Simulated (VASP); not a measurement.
# InSb (F-43m) in VASP: single point with PBE

Aim: the single point of InSb with PBE.

Everything below comes from runs of VASP 6.6.1. Logs are shortened: lines on timing, memory, paths and dates and some standing lists are left out, and cuts for length are marked.

### Step 1. The cell of the first run

The structure is cubic, space group F-43m (No. 216). The conventional cell has a = 6.635 Å, b = 6.635 Å, c = 6.635 Å, α = 90.00°, β = 90.00°, γ = 90.00°. Within 3.8 Å of In (site symmetry -43m) lie 4 Sb at 2.87 Å. Within 3.8 Å of Sb (site symmetry -43m) lie 4 In at 2.87 Å.

### Step 2. Single point, PBE

POSCAR reads:

```
InSb
1.0
    0.0000000000      3.3175969551      3.3175969551
    3.3175969551      0.0000000000      3.3175969551
    3.3175969551      3.3175969551      0.0000000000
In Sb
1 1
Direct
    0.0000000000      0.0000000000      0.0000000000
    0.2500000000      0.2500000000      0.2500000000
```

INCAR.step1 reads:

```
ALGO = Normal
EDIFF = 1E-6
ENCUT = 400
GGA = PE
GGA_COMPAT = F
ISIF = 2
ISMEAR = 0
LASPH = T
LCHARG = T
LORBIT = 11
LREAL = F
LWAVE = F
NBANDS = 16
NEDOS = 2001
NELM = 120
PREC = Accurate
SIGMA = 0.1
```

KPOINTS.step1 reads:

```
k-points
0
Gamma
  12 12 12
```

INCAR.step2 reads:

```
ALGO = Normal
EDIFF = 1E-6
ENCUT = 400
GGA = PE
GGA_COMPAT = F
ICHARG = 11
ISIF = 2
ISMEAR = -5
LASPH = T
LCHARG = F
LORBIT = 10
LREAL = F
LWAVE = F
NEDOS = 1001
NELM = 120
PREC = Accurate
SIGMA = 0.1
```

KPOINTS.step2 reads:

```
k-points
0
Gamma
  18 18 18
```

Potentials or basis: VASP PAW PBE potentials, release 64 (In_d, Sb).

Command:

```
$ cat potpaw_PBE.64/In_d/POTCAR potpaw_PBE.64/Sb/POTCAR > POTCAR
$ cp INCAR.step1 INCAR
$ cp KPOINTS.step1 KPOINTS
$ mpirun -np 1 vasp_std > vasp.out
$ cp INCAR.step2 INCAR
$ cp KPOINTS.step2 KPOINTS
$ mpirun -np 1 vasp_std > vasp.out
```

OUTCAR:

```text
EDIFF = 1E-6
   ENCUT = 400
   GGA = PE
   ICHARG = 11
   ISIF = 2
   ISMEAR = -5
   LASPH = T
   LORBIT = 10
   LREAL = F
   NELM = 120
   PREC = Accurate

 ion  position               nearest neighbor table
   1  0.000  0.000  0.000-   2 2.87   2 2.87   2 2.87   2 2.87
   2  0.250  0.250  0.250-   1 2.87   1 2.87   1 2.87   1 2.87

  LATTYP: Found a face centered cubic cell.
 ALAT       =     6.6351939102

  Lattice vectors:

 A1 = (   0.0000000000,   3.3175969551,   3.3175969551)
 A2 = (   3.3175969551,   0.0000000000,   3.3175969551)
 A3 = (   3.3175969551,   3.3175969551,   0.0000000000)

Analysis of symmetry for initial positions (statically):
=====================================================================
 Subroutine PRICEL returns:
 Original cell was already a primitive cell.

 Routine SETGRP: Setting up the symmetry group for a
 face centered cubic supercell.

 Subroutine GETGRP returns: Found 24 space group operations
 (whereof 24 operations were pure point group operations)
 out of a pool of 48 trial point group operations.

The static configuration has the point symmetry T_d .

Analysis of symmetry for dynamics (positions and initial velocities):
=====================================================================
 Subroutine PRICEL returns:
 Original cell was already a primitive cell.

 Routine SETGRP: Setting up the symmetry group for a
 face centered cubic supercell.

 Subroutine GETGRP returns: Found 24 space group operations
 (whereof 24 operations were pure point group operations)
 out of a pool of 48 trial point group operations.

The dynamic configuration has the point symmetry T_d .

 Subroutine INISYM returns: Found 24 space group operations
 (whereof 24 operations are pure point group operations),
 and found     1 'primitive' translations

----------------------------------------------------------------------------------------

                                     Primitive cell

  volume of cell :      73.0299

  direct lattice vectors                    reciprocal lattice vectors
     0.000000000  3.317596955  3.317596955    -0.150711496  0.150711496  0.150711496
     3.317596955  0.000000000  3.317596955     0.150711496 -0.150711496  0.150711496
     3.317596955  3.317596955  0.000000000     0.150711496  0.150711496 -0.150711496

  length of vectors
     4.691790608  4.691790608  4.691790608     0.261039968  0.261039968  0.261039968

  position of ions in fractional coordinates (direct lattice)
     0.000000000  0.000000000  0.000000000
     0.250000000  0.250000000  0.250000000

  ion indices of the primitive-cell ions
   primitive index   ion index
                 1           1
                 2           2

----------------------------------------------------------------------------------------

 KPOINTS: k-points

Automatic generation of k-mesh.
 Grid dimensions read from file:
 generate k-points for:   18   18   18

 Generating k-lattice:

  Cartesian coordinates                     Fractional coordinates (reciprocal lattice)
    -0.008372861  0.008372861  0.008372861     0.055555556  0.000000000  0.000000000
     0.008372861 -0.008372861  0.008372861     0.000000000  0.055555556  0.000000000
     0.008372861  0.008372861 -0.008372861     0.000000000  0.000000000  0.055555556

  Length of vectors
     0.014502220  0.014502220  0.014502220

  Shift w.r.t. Gamma in fractional coordinates (k-lattice)
     0.000000000  0.000000000  0.000000000

 TETIRR: Found    806 inequivalent tetrahedra from    34992

 Subroutine IBZKPT returns following result:
 ===========================================

 Found    195 irreducible k-points:

 Following reciprocal coordinates:
            Coordinates               Weight
  0.000000  0.000000  0.000000      1.000000
  0.055556  0.000000  0.000000      8.000000
  0.111111  0.000000  0.000000      8.000000
  0.166667  0.000000  0.000000      8.000000
  0.222222  0.000000  0.000000      8.000000
  0.277778  0.000000  0.000000      8.000000
[... 16 lines left out ...]
 -0.277778  0.055556  0.000000     24.000000
 -0.222222  0.055556  0.000000     24.000000
 [... further k-points ...]
   k-points           NKPTS =    195   k-points in BZ     NKDIM =    195   number of bands    NBANDS=     13
   number of dos      NEDOS =   1001   number of ions     NIONS =      2
   total plane-waves  NPLWV =  32768
   dimension x,y,z NGX =    32 NGY =   32 NGZ =   32
   dimension x,y,z NGXF=    64 NGYF=   64 NGZF=   64
   ions per type =               1   1
   NGX,Y,Z   is equivalent  to a cutoff of  11.34, 11.34, 11.34 a.u.
   NGXF,Y,Z  is equivalent  to a cutoff of  22.68, 22.68, 22.68 a.u.
 SYSTEM =  unknown system
   PREC   = accura    normal or accurate (medium, high low for compatibility)
   ISTART =      0    job   : 0-new  1-cont  2-samecut
   ICHARG =     11    charge: 1-file 2-atom 10-const
   ISPIN  =      1    spin polarized calculation?
   LNONCOLLINEAR =      F non collinear calculations
   LSORBIT =      F    spin-orbit coupling
   LASPH  =      T    aspherical Exc in radial PAW
   ENCUT  =  400.0 eV  29.40 Ry    5.42 a.u.   7.65  7.65  7.65*2*pi/ulx,y,z
   NELM   =    120;   NELMIN=  2; NELMDL=  0     # of ELM steps
   EDIFF  = 0.1E-05   stopping-criterion for ELM
   LREAL  =      F    real-space projection
   EDIFFG = 0.1E-04   stopping-criterion for IOM
   NSW    =      0    number of steps for IOM
   IBRION =     -1    ionic relax: 0-MD 1-quasi-New 2-CG
   NFREE  =      0    steps in history (QN), initial steepest desc. (CG)
   ISIF   =      2    stress and relaxation
   ISYM   =      2    0-nonsym 1-usesym 2-fastsym
   POTIM  = 0.5000    time-step for ionic-motion
   TEBEG  =    0.0;   TEEND  =   0.0 temperature during run
   PSTRESS=    0.0 pullay stress
   NELECT =      18.0000    total number of electrons
   NUPDOWN=      -1.0000    fix difference up-down
   EMIN   =  10.00;   EMAX   =-10.00  energy-range for DOS
   EFERMI =   0.00;   METHOD = LEGACY
   ISMEAR =    -5;   SIGMA  =   0.10  broadening in eV -4-tet -1-fermi 0-gaus
   EFERMI_NEDOS =   21; number of points for ismear=-14 and -15
   IALGO  =     38    algorithm
   IMIX   =      4    mixing-type and parameters
     AMIX     =   0.40;   BMIX     =  1.00
     AMIX_MAG =   1.60;   BMIX_MAG =  1.00
  volume/ion in A,a.u.               =      36.51       246.42
  Fermi-wavevector in a.u.,A,eV,Ry     =   1.026436  1.939684 14.334713  1.053572
  Thomas-Fermi vector in A             =   2.160329
   LORBIT       =     10    0 simple, 1 ext, 2 COOP (PROOUT), +10 PAW based schemes
   GGA     = PE    functional components
   LHFCALC =     F    Hartree Fock is set to
   AEXX    =    0.0000 exact exchange contribution
   IVDW    =     0    specifies the selected vdW correction
   LEPSILON=     F    determine dielectric tensor
   LRPA    =     F    only Hartree local field effects (RPA)
 non-spin polarized calculation
 Fermi weights with tetrahedron method with Bloechl corrections
  energy-cutoff  :      400.00
  volume of cell :       73.03
 maximum number of plane-waves:      1363

 number of electron      17.9999998 magnetization

 Free energy of the ion-electron system (eV)
  ---------------------------------------------------
  ext. energy  EPLUGINS =         0.00000000
  ---------------------------------------------------
  free energy    TOTEN  =        -6.95373754 eV

  energy without entropy =       -6.95373754  energy(sigma->0) =       -6.95373754

 E-fermi :   4.3784     XC(G=0):  -8.3832

 val. band max:        4.3783781093   @ k =   0.0000   0.0000   0.0000
 cond. band min:       4.3783783456   @ k =   0.0000   0.0000   0.0000
 fundamental gap:      0.0000002363
 Fermi energy:         4.3783929249

 k-point     1 :       0.0000    0.0000    0.0000
  band No.  band energies     occupation
      1     -10.0896      2.00000
      2     -10.0896      2.00000
      3     -10.0896      2.00000
      4     -10.0216      2.00000
      5     -10.0216      2.00000
      6      -5.9075      2.00000
      7       3.7880      2.00000
      8       4.3784      2.00000
      9       4.3784      2.00000
     10       4.3784      0.00000
     11       7.3446      0.00000
     12       7.3446      0.00000
     13       7.3446      0.00000

 k-point     2 :       0.0556    0.0000    0.0000
  band No.  band energies     occupation
      1     -10.0906      2.00000
      2     -10.0891      2.00000
      3     -10.0891      2.00000
      4     -10.0216      2.00000
      5     -10.0216      2.00000
      6      -5.8821      2.00000
      7       3.3349      2.00000
      8       4.3381      2.00000
      9       4.3381      2.00000
     10       4.7168     -0.00000
     11       7.3826      0.00000
     12       7.4025      0.00000
     13       7.4025      0.00000

 k-point     3 :       0.1111    0.0000    0.0000
  band No.  band energies     occupation
      1     -10.0937      2.00000
      2     -10.0876      2.00000
      3     -10.0876      2.00000
      4     -10.0217      2.00000
      5     -10.0217      2.00000
      6      -5.8068      2.00000
      7       2.6343      2.00000
      8       4.2300      2.00000
      9       4.2300      2.00000
     10       5.0526      0.00000
     11       7.5566      0.00000
     12       7.5566      0.00000
     13       7.5637      0.00000
[... 305 lines left out ...]
 k-point    23 :      -0.2778    0.0556    0.0000
  band No.  band energies     occupation
      1     -10.1129      2.00000
      2     -10.0797      2.00000
      3     -10.0784      2.00000
      4     -10.0222      2.00000
      5     -10.0207      2.00000
      6      -5.2371      2.00000
      7       0.3271      2.00000
      8       3.3898      2.00000
      9       3.8075      2.00000
     10       5.2573      0.00000
     11       8.0439      0.00000
     12       8.1884      0.00000
     13       9.4074      0.00000

 k-point    24 :      -0.2222    0.0556    0.0000
  band No.  band energies     occupation
      1     -10.1071      2.00000
      2     -10.0822      2.00000
      3     -10.0807      2.00000
      4     -10.0225      2.00000
      5     -10.0209      2.00000
      6      -5.4383      2.00000
      7       0.9472      2.00000
      8       3.5346      2.00000
      9       3.9653      2.00000
     10       5.3409      0.00000
     11       7.8984      0.00000
     12       8.0402      0.00000
     13       8.8306      0.00000

 [... further k-points ...]
[... 5 lines left out ...]
  --------------------------------------------------------------------------------------
  -------------------------------------------------------------------------------------
  Total       -0.0102268     -0.0102268     -0.0102268      0.0000000     -0.0000000      0.0000000
  in kB       -0.2243623     -0.2243623     -0.2243623      0.0000000     -0.0000000      0.0000000
  external PRESSURE =      -0.2243623 kB  Pullay stress =       0.0000000 kB

 VOLUME and BASIS-vectors are now :
 -----------------------------------------------------------------------------
  energy-cutoff  :      400.00
  volume of cell :       73.03
      direct lattice vectors                 reciprocal lattice vectors
     0.000000000  3.317596955  3.317596955    -0.150711496  0.150711496  0.150711496
     3.317596955  0.000000000  3.317596955     0.150711496 -0.150711496  0.150711496
     3.317596955  3.317596955  0.000000000     0.150711496  0.150711496 -0.150711496

 POSITION                                       TOTAL-FORCE (eV/Angst)
 -----------------------------------------------------------------------------------
      0.00000      0.00000      0.00000        -0.000000     -0.000000     -0.000000
      1.65880      1.65880      1.65880         0.000000      0.000000      0.000000
 -----------------------------------------------------------------------------------
    total drift:                                0.000000      0.000000      0.000000

  FREE ENERGIE OF THE ION-ELECTRON SYSTEM (eV)
  ---------------------------------------------------
  free  energy   TOTEN  =        -6.9537375387 eV

  energy  without entropy=       -6.9537375387  energy(sigma->0) =       -6.95373754

 total charge

# of ion       s       p       d       tot
------------------------------------------
    1        0.875   0.652   9.859  11.387
    2        1.143   1.295   0.017   2.455
--------------------------------------------------
tot          2.018   1.947   9.876  13.842
```

Run time: 79 s. Hardware: 1 thread of Intel Xeon (Emerald Rapids), shared host; peak memory 0.28 GiB.

Results:

```yaml
Valence_electrons_inside_the_program's_atomic_spheres: In 11.39; Sb 2.46
```

Levels at points of the mesh, in eV from the Fermi level:
| k point | band 5 | band 6 | band 7 | band 8 | band 9 | band 10 | band 11 | band 12 | band 13 |
| --- | --- | --- | --- | --- | --- | --- | --- | --- | --- |
| (0.00, 0.00, 0.00) | -14.40 | -10.29 | -0.59 | 0.00 | 0.00 | 0.00 | 2.97 | 2.97 | 2.97 |
| (0.50, 0.00, 0.00) | -14.40 | -9.09 | -5.30 | -0.90 | -0.90 | 0.42 | 3.80 | 3.80 | 6.12 |
| (0.50, 0.50, 0.00) | -14.39 | -8.57 | -5.62 | -2.04 | -2.04 | 1.36 | 1.47 | 7.73 | 7.73 |

Caveat: spin-orbit coupling is left out, which moves the levels of the heavy elements.
